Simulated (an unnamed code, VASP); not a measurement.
## One calculation of Li, two programs

INCAR

```
  ALGO = Normal
  EDIFF = 1E-7
  ENCUT = 520
  GGA = PE
  ISIF = 2
  ISMEAR = 0
  LASPH = True
  LCHARG = True
  LELF = True
  LREAL = False
  LVHAR = True
  LWAVE = False
  NBANDS = 26
  NELM = 100
  PREC = Accurate
  SIGMA = 0.1
```

The input KPOINTS:

```
k-points
0
Gamma
  4 4 4
```

POSCAR

```
Li
1.0
    7.9650693700     -2.5790593900      0.0000000000
    7.9650693700      2.5790593900      0.0000000000
    0.0000000000      0.0000000000      5.1247691600
Li
10
Direct
    0.8999999900      0.3000000200      0.2500000000
    0.1000000100      0.6999999800      0.7500000000
    0.3000000200      0.8999999900      0.7500000000
    0.6999999800      0.1000000100      0.2500000000
    0.2799999900      0.7200000100      0.2500000000
    0.7200000100      0.2799999900      0.7500000000
    0.4800000000      0.9200000300      0.2500000000
    0.5200000000      0.0799999700      0.7500000000
    0.9200000300      0.4800000000      0.7500000000
    0.0799999700      0.5200000000      0.2500000000
```

Input for the unnamed code:

```yaml
crystal:
  lattice:
    - [7.96506937, -2.57905939, 0.0]
    - [7.96506937, 2.57905939, 0.0]
    - [0.0, 0.0, 5.12476916]
  atoms:
    - { symbol: Li, position: [0.89999999, 0.30000002, 0.25] }
    - { symbol: Li, position: [0.10000001, 0.69999998, 0.75] }
    - { symbol: Li, position: [0.30000002, 0.89999999, 0.75] }
    - { symbol: Li, position: [0.69999998, 0.10000001, 0.25] }
    - { symbol: Li, position: [0.27999999, 0.72000001, 0.25] }
    - { symbol: Li, position: [0.72000001, 0.27999999, 0.75] }
    - { symbol: Li, position: [0.48, 0.92000003, 0.25] }
    - { symbol: Li, position: [0.52, 0.07999997, 0.75] }
    - { symbol: Li, position: [0.92000003, 0.48, 0.75] }
    - { symbol: Li, position: [0.07999997, 0.52, 0.25] }
basis:
  ecutwfc: 420
kpoints:
  mp_grid: { grid: [4, 4, 4] }
hamiltonian:
  xc: pbe
scf:
  occupations: { method: gaussian, width: 0.1 }
  lower_state_search: "off"
output:
  forces: true
  stress: true
  eigenvalues: true
```

Alike in both runs: task single point; functional PBE; k mesh 4 × 4 × 4; occupations gaussian, width 0.1 eV; no spin polarisation.

|  | VASP | unnamed code |
| --- | --- | --- |
| version | VASP 6.6.1 | unnamed code |
| potentials or method | VASP PAW PBE potentials, release 64 (Li_sv) | scalar-relativistic, plane waves, PAW |
| plane-wave cutoff (eV) | 520 | 420 |
| valence electrons in the cell | 30 | 30 |

VASP gave:

| Item | Value |
| --- | --- |
| gap on the k mesh at the Fermi level (eV) | none |
| rms of the force components (eV/Å) | 0.058 |

Task: Estimate the unnamed code's values.

Result: gap on the k mesh at the Fermi level (eV): none; rms of the force components (eV/Å): 0.057.

Atom by atom the forces differ by 0.000 eV/Å (rms over components). A gap of «none» marks a metal or a gap that the smearing closes.

Noted on VASP's run: the cutoff is under 1.25 times that of the potentials, so the pressure is a little rough.

Cost of the runs:

|  | unnamed code | VASP |
| --- | --- | --- |
| wall time | 5.3 s | not given |
| run on | 1 thread | 1 core |
| processor | Arm Neoverse V2 | AMD EPYC 9R45 (Zen 5) |
| launch command | `dft run input.yaml --threads 1 --pin off --max-ram 2560MiB --backend cpu --events-out ev --progress --plain --runs-dir out` | `mpirun -np 1 vasp_std > vasp.out` |

Each run was timed once on a shared host, so it is rough. A run may also have computed things that aren't shown. The unnamed code was a development build.
